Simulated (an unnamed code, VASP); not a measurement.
## SnO3 in VASP and in the unnamed code

```
Sn O
1.0
     6.04211    0.00000    0.00000
     0.00000    6.04211    0.00000
     0.00000    0.00000    6.04211
Sn O
2 6
Direct
  0.50000 0.50000 0.50000
  0.00000 0.00000 0.00000
  0.10912 0.50000 0.50000
  0.89088 0.50000 0.50000
  0.50000 0.10912 0.50000
  0.50000 0.89088 0.50000
  0.50000 0.50000 0.10912
  0.50000 0.50000 0.89088
```

Alike in both runs: functional PBE; k mesh 4 × 4 × 4; occupations gaussian, width 0.1 eV; no spin polarisation.

The unnamed code relaxed the structure, and its values are those at the end. VASP's run is a single point on that final structure, the one shown.

|  | VASP | unnamed code |
| --- | --- | --- |
| version | VASP 6.6.1 | unnamed code |
| potentials or method | VASP PAW PBE potentials, release 64 (Sn_d, O_h) | scalar-relativistic, plane waves, PAW |
| plane-wave cutoff (eV) | 1340 | 420 |
| valence electrons in the cell | 64 | 64 |

```tsv
	VASP	unnamed code	unnamed code less VASP
gap on the k mesh at the Fermi level (eV)	none	none	-
pressure (GPa)	-0.1	0.0	+0.12
rms of the force components (eV/Å)	0.009	0.005	-0.0039
```

A gap of «none» marks a metal or a gap that the smearing closes.

How long it took:

- unnamed code: 83 s of wall time on 1 thread of an Intel Xeon Platinum 8375C (Ice Lake), started by `dft run input.yaml --threads 1 --pin off --max-ram 2560MiB --backend cpu --events-out ev --progress --plain --runs-dir out`.

Each run was timed once on a shared host, so it is rough. The unnamed code's time covers its whole relaxation, of 20 steps. The unnamed code was a development build.
